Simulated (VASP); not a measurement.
A run of VASP 6.6.1:

File INCAR:

```
PREC     = Accurate       # precision mode
ENCUT    = 400            # plane-wave cutoff, eV
EDIFF    = 1E-6           # SCF threshold, eV
ISMEAR   = -1             # smearing method
SIGMA    = 0.02           # smearing width, eV
LREAL    = F              # projectors in reciprocal space
LASPH    = T              # aspherical terms in the spheres
NELM     = 200            # most SCF steps
ALGO     = Normal         # electronic algorithm
ISIF     = 2              # what is computed and relaxed
LWAVE    = F              # write WAVECAR
LCHARG   = F              # write CHGCAR
MAGMOM   = 0 0 0 0 0 0 0 0 0 # initial moments
LORBIT   = 11             # projections on sites
LSORBIT  = T              # spin-orbit coupling
GGA_COMPAT= F            
LORBMOM  = T            
LMAXMIX  = 4              # l up to which the mixer works
LDIPOL   = T            
IDIPOL   = 3            
DIPOL    = 0.5 0.5 0.293
GGA      = PE             # functional
NBANDS   = 39             # bands
NELMDL   = -8
```

The input KPOINTS:

```
regular mesh
0
Gamma
  6 6 1
```

Contents of POSCAR:

```
TeWS
1.0
    3.3448306309      0.0000000000      0.0000000000
   -1.6724153155      2.8967082977      0.0000000000
    0.0000000000      0.0000000000     30.7478601040
W S Te
1 1 1
Direct
    0.0000000000      0.0000000000      0.2984740214
    0.3333333333      0.6666666667      0.3453154305
    0.6666666667      0.3333333333      0.2343204364
```

Potentials or basis: VASP PAW PBE potentials, release 64 (W_sv, S, Te).

Run with:

```sh
$ cat potpaw_PBE.64/W_sv/POTCAR potpaw_PBE.64/S/POTCAR potpaw_PBE.64/Te/POTCAR > POTCAR
$ mpirun -np 1 vasp_ncl > vasp.out
```

Hardware: 1 thread of Intel Xeon 8481C, on a shared host.

Problem. How long does it take, and how much memory?

Solution. It took 7.7 min on 1 thread of Intel Xeon 8481C, with other jobs on the host, peak memory 0.93 GiB. Counts: scf iterations 30, k points 10.
